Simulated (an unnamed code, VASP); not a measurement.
# Two plane-wave programs on ZnO

```
CELL_PARAMETERS angstrom
3.24940 0.00000 0.00000
-1.62470 2.81406 0.00000
0.00000 0.00000 5.09972
ATOMIC_POSITIONS crystal
Zn 0.33333 0.66667 0.00048
Zn 0.66667 0.33333 0.50048
O 0.33333 0.66667 0.38162
O 0.66667 0.33333 0.88162
```

Change from the starting cell: z stretched by -2 %, ions relaxed.

Alike in both runs: task relaxation of the atoms; functional PBE; k mesh 11 × 11 × 6; occupations fermi-dirac, width 0.02 eV; no spin polarisation.

|  | VASP | unnamed code |
| --- | --- | --- |
| version | VASP 6.6.1 | unnamed code |
| potentials or method | VASP PAW PBE potentials, release 64 (Zn, O) | plane-wave PAW, scalar-relativistic |
| plane-wave cutoff (eV) | 520 | 420 |
| valence electrons in the cell | 36 | 36 |

```tsv
	VASP	unnamed code	unnamed code less VASP
gap on the k mesh at the Fermi level, each at its own relaxed structure (eV)	0.84	0.86	+0.014
```

The unnamed code's warnings: stress scf threshold loose.

How long it took:

|  | VASP | unnamed code |
| --- | --- | --- |
| wall time | not given | 6.8 s |
| run on | 1 core | 1 thread |
| processor | AMD EPYC 7R43 (Zen 3) | AMD EPYC 9R45 (Zen 5) |
| launch command | `mpirun -np 1 vasp_std > vasp.out` | `dft run input.yaml --threads 1 --pin off --max-ram 3072MiB --backend cpu --events-out ev --progress --plain --runs-dir out` |

Each time is that of a single run on a shared host, so it is rough. The unnamed code's time covers its whole relaxation, of 4 steps. The unnamed code was a development build.
